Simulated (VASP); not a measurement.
As: single point with r2SCAN

System: As, a slab with vacuum.

```
As
1.0
     3.56737    0.00000    0.00000
    -1.78369    3.08943    0.00000
     0.00000    0.00000   23.42000
As
2
Direct
  0.33333 0.66667 0.62581
  0.66667 0.33333 0.68433
```

| Quantity | Value |
| --- | --- |
| Program | VASP 6.6.1 |
| Task | single point |
| Functional | r2SCAN |
| Potentials or basis | VASP PAW PBE potentials, release 64 (As) |
| Cutoff | 440 eV |
| k mesh | 12 × 12 × 1 |
| Occupations | gaussian, width 0.04 eV |
| Spin | no spin polarisation |

```
Largest force          : 0.069 eV/Å
Band gap on the k mesh : 1.97 eV (least direct gap 2.45 eV)
```

Forces on the atoms (eV/Å):
```
As   0.000  0.000 -0.069
As   0.000  0.000  0.069
```

Levels at points of the mesh, in eV from the valence-band top:
```csv
k point,band 3,band 4,band 5,band 6,band 7,band 8
"(0.00, 0.00, 0.00)",-0.48,0.00,0.00,2.55,3.85,3.85
"(0.50, 0.00, 0.00)",-3.50,-2.03,-1.55,2.33,3.58,5.02
```

Wall time 2.7 min on 1 thread of Intel Xeon 8481C, on a shared host, peak memory 0.33 GiB.

Caveat: the PAW data sets were made with another functional, which shifts forces and pressure a little.
